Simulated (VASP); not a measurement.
# Al15N15O (a cell with a defect) in VASP: single point with PBE

Aim: the single point of Al15N15O (a cell with a defect) with PBE.

Everything below comes from runs of VASP 6.6.1. Logs are shortened: lines on timing, memory, paths and dates and some standing lists are left out, and cuts for length are marked.

### 1 The cell of the first run

The cell holds a defect, 31 atoms: a = 6.260 Å, b = 6.260 Å, c = 10.035 Å, α = 90.00°, β = 90.00°, γ = 120.00°.

### 2 Single point, PBE, collinear spin

Input file INCAR:

```
SYSTEM = Al15N15O
PREC = Accurate
ENCUT = 520
EDIFF = 1E-6
ISMEAR = 0
SIGMA = 0.01
LREAL = Auto
LASPH = .TRUE.
NELM = 150
ALGO = Normal
ISIF = 2
LWAVE = .FALSE.
LCHARG = .TRUE.
ISPIN = 2
MAGMOM = 0.03 0 0 0.01 0.01 0 0 0 0 0 0.01 0.02 0 0 0 0.11 0.07 0.04 0.44 0.39 0.03 0.05 0 0.42 0.06 0.05 0 0.05 0.04 0 0.01
LORBIT = 11
NUPDOWN = 3.0
GGA = PE
LELF = .TRUE.
LVHAR = .TRUE.
NBANDS = 88
NELECT = 127.0
```

Input file KPOINTS:

```
Automatic mesh
0
Gamma
  1 1 1
  0.25 0.25 0.25
```

Input file POSCAR:

```
Al15N15O
1.0
    6.2595139102      0.0000000601      0.0000000000
   -3.1297570100      5.4208980298      0.0000000000
    0.0000000000      0.0000000000     10.0348065900
Al O N
15 1 15
Direct
    0.3446446332      0.1925273008      0.2577324221
    0.3367479187      0.1669743209      0.7503926249
    0.1642158293      0.3342141694      0.9972710328
    0.3407324503      0.6565312951      0.2552463625
    0.1688282828      0.8315469881      0.5027783397
    0.3381480132      0.6739171621      0.7483820205
    0.1671760209      0.8349489890      1.0085874038
    0.8276521901      0.1603586703      0.2446277744
    0.6608687846      0.3343446213      0.4971759503
    0.8332065849      0.1673491025      0.7441758956
    0.6691747152      0.3330240491      0.9975762398
    0.8145829989      0.6546110607      0.2536015312
    0.6685767310      0.8258797257      0.5014962131
    0.8374362825      0.6684427237      0.7498301502
    0.6677346435      0.8340594045      0.9963900951
    0.3349376556      0.1496131504      0.4455044234
    0.1558740971      0.3273502607      0.1847759870
    0.3322418701      0.1677604005      0.9400207094
    0.1733846445      0.3373704649      0.7072047371
    0.3519508448      0.7002951421      0.4403586776
    0.1690562232      0.8367071763      0.1976690198
    0.3320617117      0.6707168051      0.9389594275
    0.1707167247      0.8364504297      0.6909844276
    0.7844932322      0.1384969168      0.4306230237
    0.6710812920      0.3273195823      0.1824527943
    0.8315932144      0.1668399655      0.9326633882
    0.6679482056      0.3339609442      0.6871504584
    0.8421825409      0.6697006734      0.4462321855
    0.6687229015      0.8337454247      0.1813482347
    0.8354702523      0.6686732506      0.9382702465
    0.6718918403      0.8329364996      0.6909005133
```

Potentials or basis: VASP PAW PBE potentials, release 64 (Al, O, N).

The run is started by

```sh
cat potpaw_PBE.64/Al/POTCAR potpaw_PBE.64/O/POTCAR potpaw_PBE.64/N/POTCAR > POTCAR
mpirun -np 1 vasp_std > vasp.out
```

OUTCAR:

```text
SYSTEM = Al15N15O
   PREC = Accurate
   ENCUT = 520
   EDIFF = 1E-6
   ISMEAR = 0
   LREAL = Auto
   LASPH = .TRUE.
   NELM = 150
   ISIF = 2
   ISPIN = 2
   LORBIT = 11
   NUPDOWN = 3.0
   GGA = PE
   NELECT = 127.0

 ion  position               nearest neighbor table
   1  0.345  0.193  0.258-  16 1.90  17 1.91  25 1.93  21 2.02   4 2.92  12 2.92   9 2.95   8 3.13
                             5 3.14   8 3.14   3 3.15  11 3.15   7 3.16   4 3.34  12 3.34
   2  0.337  0.167  0.750-  19 1.86  23 1.89  18 1.90  27 1.90  11 3.07   5 3.08   3 3.09   9 3.09
                             6 3.09  10 3.11  14 3.12  14 3.14  10 3.15   7 3.15   6 3.17
   3  0.164  0.334  0.997-  17 1.88  18 1.90  22 1.92  26 1.92   8 3.08   2 3.09  11 3.10   6 3.10
                            10 3.11  15 3.12   4 3.12   7 3.13   7 3.14  15 3.14   1 3.15  11 3.16
   4  0.341  0.657  0.255-  20 1.87  17 1.92  29 1.93  21 1.99   1 2.92  12 2.97  13 3.04   8 3.10
                             5 3.12   3 3.12   7 3.13  15 3.15   8 3.16  12 3.29   1 3.34
   5  0.169  0.832  0.503-  16 1.82  20 1.82  28 1.86  23 1.89   6 3.04  14 3.06   2 3.08  13 3.11
                             9 3.11   4 3.12   1 3.14  13 3.15   9 3.15  12 3.15
   6  0.338  0.674  0.748-  19 1.87  23 1.88  31 1.90  22 1.91   5 3.04  13 3.06  15 3.06   2 3.09
                            10 3.09   3 3.10  14 3.12  14 3.14  10 3.17   2 3.17   7 3.17
   7  0.167  0.835  0.009-  21 1.90  22 1.92  18 1.93  30 1.93  12 3.11   4 3.13  15 3.13   3 3.13
                            11 3.13  11 3.13   3 3.14  15 3.14  14 3.15   2 3.15   1 3.16   6 3.17
   8  0.828  0.160  0.245-  25 1.86  17 1.88  24 1.88  29 1.88  15 3.06  11 3.06   3 3.08   4 3.10
                            12 3.13   1 3.13   9 3.14  12 3.14   1 3.14  13 3.15   4 3.16
   9  0.661  0.334  0.497-  16 1.85  24 1.87  28 1.89  27 1.91   1 2.95  12 3.00  13 3.05  10 3.09
[... 15 lines left out ...]
  18  0.332  0.168  0.940-   3 1.90   2 1.90  11 1.92   7 1.93
  19  0.173  0.337  0.707-   2 1.86   6 1.87  10 1.88
  20  0.352  0.700  0.440-   5 1.82  13 1.83   4 1.87
  21  0.169  0.837  0.198-   7 1.90   4 1.99  12 2.00   1 2.02
  22  0.332  0.671  0.939-  15 1.91   6 1.91   3 1.92   7 1.92
  23  0.171  0.836  0.691-   6 1.88   2 1.89   5 1.89  14 1.90
  24  0.784  0.138  0.431-  13 1.86   9 1.87   8 1.88
  25  0.671  0.327  0.182-  11 1.86   8 1.86  12 1.92   1 1.93
  26  0.832  0.167  0.933-  10 1.89  11 1.90  15 1.91   3 1.92
  27  0.668  0.334  0.687-  10 1.89   2 1.90   9 1.91  14 1.92
  28  0.842  0.670  0.446-   5 1.86  13 1.87   9 1.89  12 1.94
  29  0.669  0.834  0.181-  15 1.86   8 1.88  12 1.91   4 1.93
  30  0.835  0.669  0.938-  14 1.89  15 1.90  11 1.91   7 1.93
  31  0.672  0.833  0.691-  14 1.88  10 1.89   6 1.90  13 1.90

  LATTYP: Found a hexagonal cell.
 ALAT       =     6.2595139102
 C/A-ratio  =     1.6031287308

  Lattice vectors:

 A1 = (   6.2595139102,   0.0000000601,   0.0000000000)
 A2 = (  -3.1297570100,   5.4208980298,   0.0000000000)
 A3 = (   0.0000000000,   0.0000000000,  10.0348065900)

Analysis of symmetry for initial positions (statically):
[... 230 lines left out ...]
 cond. band min:       5.7224428449   @ k =  -0.2500  -0.2500   0.2500
 fundamental gap:     -4.2183605227
 Fermi energy:         9.9926630006

 spin component 1

 k-point     1 :       0.2500    0.2500    0.2500
  band No.  band energies     occupation
      1     -12.4661      1.00000
      2      -9.2511      1.00000
      3      -8.7833      1.00000
      4      -8.6648      1.00000
      5      -8.5412      1.00000
      6      -8.2155      1.00000
[... 457 lines left out ...]
     74      12.3689      0.00000
     75      12.4222      0.00000
 Fermi energy:         5.6316129434

 spin component 2

 k-point     1 :       0.2500    0.2500    0.2500
  band No.  band energies     occupation
      1     -12.3249      1.00000
      2      -9.1643      1.00000
      3      -8.6777      1.00000
      4      -8.5506      1.00000
      5      -8.4309      1.00000
      6      -8.0739      1.00000
[... 457 lines left out ...]
     74      12.5150      0.00000
     75      12.5232      0.00000
 [bands above 75 left out]

------------------------ aborting loop because EDIFF is reached ----------------------------------------

  FORCE on cell =-STRESS in cart. coord.  units (eV):
  Direction    XX          YY          ZZ          XY          YZ          ZX
  --------------------------------------------------------------------------------------
  -------------------------------------------------------------------------------------
  Total       11.2557319      7.4167711     20.4634418     -2.1439412      0.9751403      0.3998955
  in kB       52.9618889     34.8983267     96.2871668    -10.0879424      4.5883531      1.8816389
  external PRESSURE =      61.3824608 kB  Pullay stress =       0.0000000 kB

 VOLUME and BASIS-vectors are now :
 -----------------------------------------------------------------------------
  energy-cutoff  :      520.00
  volume of cell :      340.50
      direct lattice vectors                 reciprocal lattice vectors
     6.259513910  0.000000060  0.000000000     0.159756813  0.092235641  0.000000000
    -3.129757010  5.420898030  0.000000000    -0.000000002  0.184471279  0.000000000
     0.000000000  0.000000000 10.034806590     0.000000000  0.000000000  0.099653141

 POSITION                                       TOTAL-FORCE (eV/Angst)
 -----------------------------------------------------------------------------------
      1.55474      1.04367      2.58630         0.030990     -0.051717      0.070029
      1.58529      0.90515      7.53004         0.188181     -0.113005     -0.000272
     -0.01810      1.81174     10.00742        -0.072518      0.000587      0.066743
      0.07804      3.55899      2.56135         0.043308     -0.113924     -0.122582
     -1.54576      4.50773      5.04528        -0.213059      0.193958     -0.002936
      0.00745      3.65324      7.50987         0.084975     -0.011836      0.049162
[... 23 lines left out ...]
      3.13685      3.62481      9.41536         0.157984     -0.128269     -0.035851
      1.59883      4.51526      6.93305        -0.186055      0.091289     -0.058798
 -----------------------------------------------------------------------------------
    total drift:                               -0.010903      0.011029      0.005909

  FREE ENERGIE OF THE ION-ELECTRON SYSTEM (eV)
  ---------------------------------------------------
  free  energy   TOTEN  =      -218.9680965618 eV

  energy  without entropy=     -218.9680965618  energy(sigma->0) =     -218.96809656

 total charge

# of ion       s       p       d       tot
------------------------------------------
    1        0.362   0.398   0.000   0.760
    2        0.380   0.446   0.000   0.826
    3        0.375   0.433   0.000   0.808
    4        0.367   0.420   0.000   0.787
    5        0.379   0.463   0.000   0.841
    6        0.379   0.444   0.000   0.823
[... 23 lines left out ...]
   30        1.230   2.614   0.000   3.845
   31        1.231   2.632   0.000   3.863
--------------------------------------------------
tot         25.769  48.980   0.000  74.749

 magnetization (x)

# of ion       s       p       d       tot
------------------------------------------
    1        0.014   0.028   0.000   0.042
    2       -0.002  -0.002   0.000  -0.004
    3        0.003   0.003   0.000   0.006
    4        0.001   0.012   0.000   0.013
    5        0.003   0.014   0.000   0.016
    6       -0.002  -0.002   0.000  -0.004
[... 23 lines left out ...]
   30        0.000   0.001   0.000   0.001
   31       -0.000   0.003   0.000   0.003
--------------------------------------------------
tot          0.116   1.544   0.000   1.660
```

stdout:

```text
POSCAR found type information on POSCAR AlO N
 POSCAR found :  3 types and      31 ions
 scaLAPACK will be used
 LDA part: xc-table for (Slater+PW92), standard interpolation
 POSCAR, INCAR and KPOINTS ok, starting setup
 FFT: planning ... GRIDC
 FFT: planning ... GRID_SOFT
 FFT: planning ... GRID
 WAVECAR not read
 entering main loop
 the old and the new charge density differ
 old charge density:   126.00000 new  127.00000
    0.334E+01
```

Wall time 6.5 min (1 thread of Intel Xeon 6975P-C (Granite Rapids), shared host); peak memory 0.7 GiB.

Results:

```yaml
Free_energy: -218.9681 eV
Largest_force: 0.329 eV/Å
Net_moment: 3.00 μB per cell
Site_moments: Al +0.04, -0.00, +0.01, +0.02, +0.00, -0.01 (each value once); O +0.08; N +0.05, +0.04, +0.40, +0.39, +0.01, +0.00, +0.38, +0.06 (each value once) μB
Valence_electrons_inside_the_program's_atomic_spheres: Al 0.76, 0.83, 0.81, 0.79, 0.84, 0.82, 0.80, 0.78, 0.85 (each value once); O 5.12; N 3.85, 3.84, 3.75, 3.78, 3.77, 3.87, 3.76, 3.86 (each value once)
```

Forces in eV/Å, atoms in the order of the input:
```
Al   0.031 -0.052  0.070
Al   0.188 -0.113  0.000
Al  -0.073  0.001  0.067
Al   0.043 -0.114 -0.123
Al  -0.213  0.194 -0.003
Al   0.085 -0.012  0.049
Al  -0.121  0.086  0.035
Al   0.172 -0.058  0.028
Al  -0.141 -0.001 -0.103
Al   0.098 -0.035 -0.026
Al  -0.165  0.086  0.003
Al   0.100 -0.007  0.048
Al   0.152  0.021  0.145
Al   0.144 -0.098  0.016
Al  -0.046  0.050  0.015
O    0.100 -0.115 -0.010
N   -0.090  0.073  0.019
N    0.206 -0.080 -0.083
N   -0.287  0.023 -0.044
N   -0.023 -0.197  0.097
N   -0.178  0.015 -0.049
N    0.123 -0.077 -0.027
N   -0.092  0.066  0.059
N    0.161  0.273  0.090
N   -0.065  0.054 -0.214
N    0.131 -0.049  0.036
N   -0.172  0.078  0.051
N    0.010 -0.068 -0.117
N   -0.054  0.093  0.065
N    0.158 -0.128 -0.036
N   -0.186  0.091 -0.059
```

Caveat: the k points lie up to 0.58 Å⁻¹ apart; the cell carries a net charge on a neutralising background, which shifts energy and pressure; the cell is charged against a uniform background, so pressure and absolute levels hang on convention; the moment is held away from its start; the total moment is fixed, so each spin has its own Fermi level and the state may be an excited one.
